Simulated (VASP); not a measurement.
# PtAuC4N4 (P-43m) in VASP: single point with PBE

Aim: the single point of PtAuC4N4 with PBE.

All numbers are computed with VASP 6.6.1; they aren't measurements. Logs are shortened: lines on timing, memory, paths and dates and some standing lists are left out, and cuts for length are marked.

## (1) The cell of the first run

The structure is cubic, space group P-43m (No. 215). The conventional cell has a = 6.113 Å, b = 6.113 Å, c = 6.113 Å, α = 90.00°, β = 90.00°, γ = 90.00°. Pt (site symmetry -43m) has 4 C at 1.99 Å within 2.6 Å. Within 1.6 Å of C (site symmetry 3m) lie 1 N at 1.18 Å. Au (site symmetry -43m) has 4 N at 2.13 Å within 2.8 Å. Within 1.6 Å of N (site symmetry 3m) lie 1 C at 1.18 Å.

## (2) Single point, PBE, collinear spin

Contents of INCAR:

```
SYSTEM = PtAuC4N4
PREC = Accurate
ENCUT = 520
EDIFF = 1E-6
ISMEAR = 0
SIGMA = 0.1
LREAL = .FALSE.
LASPH = .TRUE.
NELM = 150
ALGO = Normal
ISIF = 2
LWAVE = .FALSE.
LCHARG = .FALSE.
ISPIN = 2
MAGMOM = 1 0 0 0 0 1 0 0 0 0
LORBIT = 11
LMAXMIX = 4
GGA = PE
NBANDS = 44
```

Contents of KPOINTS:

```
regular mesh
0
G
  4 4 4
  0 0 0
```

Contents of POSCAR:

```
PtAuC4N4
1.0
    6.1133898290      0.0000000000      0.0000000000
    0.0000000000      6.1133898290      0.0000000000
    0.0000000000      0.0000000000      6.1133898290
Pt C Au N
1 4 1 4
Direct
    0.0000000000      0.0000000000      0.0000000000
    0.1876008890      0.1876008890      0.1876008890
    0.1876008890      0.8123991110      0.8123991110
    0.8123991110      0.1876008890      0.8123991110
    0.8123991110      0.8123991110      0.1876008890
    0.5000000000      0.5000000000      0.5000000000
    0.2988235781      0.2988235781      0.2988235781
    0.2988235781      0.7011764219      0.7011764219
    0.7011764219      0.2988235781      0.7011764219
    0.7011764219      0.7011764219      0.2988235781
```

Potentials or basis: VASP PAW PBE potentials, release 64 (Pt, C, Au, N).

Launch:

```console
$ cat potpaw_PBE.64/Pt/POTCAR potpaw_PBE.64/C/POTCAR potpaw_PBE.64/Au/POTCAR potpaw_PBE.64/N/POTCAR > POTCAR
$ mpirun -np 1 vasp_std > vasp.out
```

OUTCAR:

```text
SYSTEM = PtAuC4N4
   PREC = Accurate
   ENCUT = 520
   EDIFF = 1E-6
   ISMEAR = 0
   LREAL = .FALSE.
   LASPH = .TRUE.
   NELM = 150
   ISIF = 2
   ISPIN = 2
   LORBIT = 11
   GGA = PE

 ion  position               nearest neighbor table
   1  0.000  0.000  0.000-   2 1.99   3 1.99   4 1.99   5 1.99
   2  0.188  0.188  0.188-   7 1.18   1 1.99
   3  0.188  0.812  0.812-   8 1.18   1 1.99
   4  0.812  0.188  0.812-   9 1.18   1 1.99
   5  0.812  0.812  0.188-  10 1.18   1 1.99
   6  0.500  0.500  0.500-   7 2.13   8 2.13   9 2.13  10 2.13
   7  0.299  0.299  0.299-   2 1.18   6 2.13
   8  0.299  0.701  0.701-   3 1.18   6 2.13
   9  0.701  0.299  0.701-   4 1.18   6 2.13
  10  0.701  0.701  0.299-   5 1.18   6 2.13

  LATTYP: Found a simple cubic cell.
 ALAT       =     6.1133898290

  Lattice vectors:

 A1 = (   6.1133898290,   0.0000000000,   0.0000000000)
 A2 = (   0.0000000000,   6.1133898290,   0.0000000000)
 A3 = (   0.0000000000,   0.0000000000,   6.1133898290)

Analysis of symmetry for initial positions (statically):
=====================================================================
 Subroutine PRICEL returns:
 Original cell was already a primitive cell.

 Routine SETGRP: Setting up the symmetry group for a
 simple cubic supercell.

 Subroutine GETGRP returns: Found 24 space group operations
 (whereof 24 operations were pure point group operations)
 out of a pool of 48 trial point group operations.

The static configuration has the point symmetry T_d .

Analysis of symmetry for dynamics (positions and initial velocities):
=====================================================================
 Subroutine PRICEL returns:
 Original cell was already a primitive cell.

 Routine SETGRP: Setting up the symmetry group for a
 simple cubic supercell.

 Subroutine GETGRP returns: Found 24 space group operations
 (whereof 24 operations were pure point group operations)
 out of a pool of 48 trial point group operations.

The dynamic configuration has the point symmetry T_d .

Analysis of structural, dynamic, and magnetic symmetry:
=====================================================================
 Subroutine PRICEL returns:
 Original cell was already a primitive cell.

 Routine SETGRP: Setting up the symmetry group for a
 simple cubic supercell.

 Subroutine GETGRP returns: Found 24 space group operations
 (whereof 24 operations were pure point group operations)
 out of a pool of 48 trial point group operations.

The overall configuration has the point symmetry T_d .

[... 149 lines left out ...]

 val. band max:       -1.2007382024   @ k =   0.5000   0.2500   0.0000
 cond. band min:      -1.1918166742   @ k =   0.5000   0.2500   0.0000
 fundamental gap:      0.0089215282
 Fermi energy:        -1.1964290106

 spin component 1

 k-point     1 :       0.0000    0.0000    0.0000
  band No.  band energies     occupation
      1     -18.6436      1.00000
      2     -18.5531      1.00000
      3     -18.5531      1.00000
      4     -18.5531      1.00000
      5      -9.8401      1.00000
      6      -9.0402      1.00000
[... 419 lines left out ...]
     39       4.4147      0.00000
     40       6.2709      0.00000
 Fermi energy:        -1.1964290106

 spin component 2

 k-point     1 :       0.0000    0.0000    0.0000
  band No.  band energies     occupation
      1     -18.4558      1.00000
      2     -18.3646      1.00000
      3     -18.3646      1.00000
      4     -18.3646      1.00000
      5      -9.5475      1.00000
      6      -8.7187      1.00000
[... 419 lines left out ...]
     39       4.6241      0.00000
     40       6.3832      0.00000
 [bands above 40 left out]

------------------------ aborting loop because EDIFF is reached ----------------------------------------

  FORCE on cell =-STRESS in cart. coord.  units (eV):
  Direction    XX          YY          ZZ          XY          YZ          ZX
  --------------------------------------------------------------------------------------
  -------------------------------------------------------------------------------------
  Total        0.6243083      0.6243083      0.6243083      0.0000000      0.0000000      0.0000000
  in kB        4.3778758      4.3778758      4.3778758      0.0000000      0.0000000      0.0000000
  external PRESSURE =       4.3778758 kB  Pullay stress =       0.0000000 kB

 VOLUME and BASIS-vectors are now :
 -----------------------------------------------------------------------------
  energy-cutoff  :      520.00
  volume of cell :      228.48
      direct lattice vectors                 reciprocal lattice vectors
     6.113389829  0.000000000  0.000000000     0.163575369  0.000000000  0.000000000
     0.000000000  6.113389829  0.000000000     0.000000000  0.163575369  0.000000000
     0.000000000  0.000000000  6.113389829     0.000000000  0.000000000  0.163575369

 POSITION                                       TOTAL-FORCE (eV/Angst)
 -----------------------------------------------------------------------------------
      0.00000      0.00000      0.00000        -0.000000      0.000000      0.000000
      1.14688      1.14688      1.14688         0.041571      0.041571      0.041571
      1.14688      4.96651      4.96651         0.041571     -0.041571     -0.041571
      4.96651      1.14688      4.96651        -0.041571      0.041571     -0.041571
      4.96651      4.96651      1.14688        -0.041571     -0.041571      0.041571
      3.05669      3.05669      3.05669        -0.000000      0.000000     -0.000000
      1.82683      1.82683      1.82683        -0.049183     -0.049183     -0.049183
      1.82683      4.28656      4.28656        -0.049183      0.049183      0.049183
      4.28656      1.82683      4.28656         0.049183     -0.049183      0.049183
      4.28656      4.28656      1.82683         0.049183      0.049183     -0.049183
 -----------------------------------------------------------------------------------
    total drift:                                0.000000      0.000000     -0.000000

  FREE ENERGIE OF THE ION-ELECTRON SYSTEM (eV)
  ---------------------------------------------------
  free  energy   TOTEN  =       -70.9132296420 eV

  energy  without entropy=      -70.8706545594  energy(sigma->0) =      -70.89194210

 total charge

# of ion       s       p       d       tot
------------------------------------------
    1        0.744   0.954   7.917   9.615
    2        0.942   1.626   0.000   2.568
    3        0.942   1.626   0.000   2.568
    4        0.942   1.626   0.000   2.568
    5        0.942   1.626   0.000   2.568
    6        0.413   0.422   8.708   9.542
    7        1.300   2.535   0.000   3.836
    8        1.300   2.535   0.000   3.836
    9        1.300   2.535   0.000   3.836
   10        1.300   2.535   0.000   3.836
--------------------------------------------------
tot         10.127  18.020  16.625  44.772

 magnetization (x)

# of ion       s       p       d       tot
------------------------------------------
    1        0.006   0.247   0.706   0.959
    2        0.020   0.043   0.000   0.062
    3        0.020   0.043   0.000   0.062
    4        0.020   0.043   0.000   0.062
    5        0.020   0.043   0.000   0.062
    6        0.002   0.016   0.229   0.247
    7        0.006   0.105   0.000   0.111
    8        0.006   0.105   0.000   0.111
    9        0.006   0.105   0.000   0.111
   10        0.006   0.105   0.000   0.111
--------------------------------------------------
tot          0.110   0.856   0.934   1.901
```

stdout:

```text
POSCAR found type information on POSCAR PtC AuN
 POSCAR found :  4 types and      10 ions
 scaLAPACK will be used
 LDA part: xc-table for (Slater+PW92), standard interpolation
 POSCAR, INCAR and KPOINTS ok, starting setup
 FFT: planning ... GRIDC
 FFT: planning ... GRID_SOFT
 FFT: planning ... GRID
 WAVECAR not read
 entering main loop
```

Run time: 4.1 min. Hardware: 1 thread of Intel Xeon (Emerald Rapids), shared host; peak memory 0.51 GiB.

What came out:

| Item | Value |
| --- | --- |
| Free energy | -70.9132 eV |
| Pressure | 0.4 GPa |
| Largest force | 0.085 eV/Å |
| Net moment | 2.40 μB per cell |
| Site moments | Pt +0.96; C +0.06; Au +0.25; N +0.11 μB |
| Valence electrons inside the program's atomic spheres | Pt 9.62; C 2.57; Au 9.54; N 3.84 |

Forces on the atoms (eV/Å):
```
Pt   0.000  0.000  0.000
C    0.042  0.042  0.042
C    0.042 -0.042 -0.042
C   -0.042  0.042 -0.042
C   -0.042 -0.042  0.042
Au   0.000  0.000  0.000
N   -0.049 -0.049 -0.049
N   -0.049  0.049  0.049
N    0.049 -0.049  0.049
N    0.049  0.049 -0.049
```

Caveat: spin-orbit coupling is left out, which moves the levels of the heavy elements.
